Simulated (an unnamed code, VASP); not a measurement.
One calculation of SeF, two programs

```
CELL_PARAMETERS angstrom
0.00000 2.52537 2.52537
2.52537 0.00000 2.52537
2.52537 2.52537 0.00000
ATOMIC_POSITIONS crystal
F 0.00000 0.00000 0.00000
Se 0.50000 0.50000 0.50000
```

Alike in both runs: task relaxation of cell and atoms; functional PBE; k mesh 6 × 6 × 6; occupations fermi-dirac, width 0.0132 eV; no spin polarisation.

|  | VASP | unnamed code |
| --- | --- | --- |
| version | VASP 6.6.1 | unnamed code |
| potentials or method | VASP PAW PBE potentials, release 64 (F, Se), cutoff 600 eV | PAW plane waves |
| valence electrons in the cell | 13 | 23 |

|  | VASP | unnamed code | unnamed code less VASP |
| --- | --- | --- | --- |
| gap on the k mesh at the Fermi level, each at its own relaxed structure (eV) | none | none | - |
| relaxed volume (Å³/atom) | 17.52 | 17.59 | +0.070 |
| relaxed cell length with the largest relative difference (Å) | 3.673 | 3.678 | +0.0049 |

A gap of «none» marks a metal or a gap that the smearing closes. VASP's potentials hold 13 valence electrons a cell and the unnamed code's 23, so a difference there can come from the potentials and not from the codes.

Cost of the runs:

|  | VASP | unnamed code |
| --- | --- | --- |
| wall time | not given | 4.5 s |
| run on | 1 core | 1 thread |
| processor | Intel Xeon Platinum 8259CL (Skylake/Cascade Lake) | Arm Neoverse V2 |
| launch command | `mpirun -np 1 vasp_std > vasp.out` | `dft run input.yaml --threads 1 --pin off --max-ram 2560MiB --backend cpu --events-out ev --progress --plain --runs-dir out` |

Each run was timed once on a shared host, so it is rough. The unnamed code's time covers its whole relaxation, of 5 steps. The unnamed code was a development build.
